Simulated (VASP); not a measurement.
TeAs3: single point with PBE

TeAs3:

```
Te As
1.0
     5.11859    0.00000    0.00000
    -2.55930    4.43283    0.00000
     0.00000    0.00000    5.39147
Te As
1 3
Direct
  0.00000 0.00000 0.00000
  0.00000 0.00000 0.50000
  0.33333 0.66667 0.00000
  0.66667 0.33333 0.00000
```

```yaml
Program: VASP 6.6.1
Task: single point
Functional: PBE
Potentials_or_basis: VASP PAW PBE potentials, release 64 (Te, As)
Cutoff: 500 eV
k_mesh: 6 × 6 × 4
Occupations: gaussian, width 0.1 eV
Spin: no spin polarisation
Dipole_correction: no
Further_INCAR_settings: ALGO = Normal; EDIFF = 1e-06; NBANDS = 18
```

* Pressure: 0.1 GPa
* Band gap on the k mesh: zero (an odd number of electrons rules out a gap without spin polarisation)

Levels at points of the mesh, in eV from the Fermi level:
```tsv
k point	band 9	band 10	band 11	band 12	band 13	band 14
(0.00, 0.00, 0.00)	-3.25	-0.90	0.40	0.40	1.18	4.24
(0.50, 0.00, 0.00)	-0.37	-0.16	-0.04	-0.02	1.66	1.89
(0.00, 0.00, 0.50)	-2.43	-0.49	-0.49	0.20	0.35	0.93
(0.50, 0.00, 0.50)	-0.89	-0.75	0.09	0.84	1.01	1.56
```

Wall time 23 s on 1 thread of Intel Xeon 8481C, with other jobs on the host, peak memory 0.25 GiB.

Caveat: spin-orbit coupling is left out, which moves the levels of the heavy elements; an odd number of electrons without spin polarisation forces a metal; a magnetic or distorted state may lie lower.
